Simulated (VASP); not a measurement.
Wanted: the native input for a VASP 6.6.1 run.

- Task: single point
- Functional: PBE
- Potentials or basis: VASP PAW PBE potentials, release 64 (Te, Ti_sv)
- Cutoff: 400 eV
- k mesh: 12 × 12 × 1
- Occupations: gaussian, width 0.05 eV
- Spin: no spin polarisation
- Dipole correction: yes
- Further INCAR settings: ALGO = Normal; EDIFF = 1e-06; NBANDS = 19; NELMDL = -8

The structure of TiTe2 lies in POSCAR:

```
TiTe2
1.0
    3.7544240630      0.0000000000      0.0000000000
   -1.8772120310      3.2514266150      0.0000000000
    0.0000000000      0.0000000000     26.9678955750
Te Ti
2 1
Direct
    0.3333333333      0.6666666667      0.4354056423
    0.6666666667      0.3333333333      0.5645943577
    0.0000000000      0.0000000000      0.5000000000
```

One way to write it, as run:

INCAR

```
PREC = Accurate ; ENCUT = 400
EDIFF = 1E-6 ; ISMEAR = 0
SIGMA = 0.05 ; LREAL = F
LASPH = T ; NELM = 120
ALGO = Normal ; ISIF = 2
LWAVE = F ; LCHARG = F
LDIPOL = T ; IDIPOL = 3
DIPOL = 0.5 0.5 0.500 ; GGA = PE
NBANDS = 19 ; GGA_COMPAT = F
NELMDL = -8
```

KPOINTS

```
regular mesh
0
Gamma
  12 12 1
```

Potentials or basis: VASP PAW PBE potentials, release 64 (Te, Ti_sv).

Run with:

```sh
$ cat potpaw_PBE.64/Te/POTCAR potpaw_PBE.64/Ti_sv/POTCAR > POTCAR
$ mpirun -np 1 vasp_std > vasp.out
```

It gave:

* Largest force: 0.012 eV/Å
* Band gap on the k mesh: zero (bands 12 and 13 overlap by 0.55 eV)

Caveat: spin-orbit coupling is left out, which moves the levels of the heavy elements.

Run time: 110 s on 1 thread of Intel Xeon 8481C, on a shared host, peak memory 0.33 GiB.
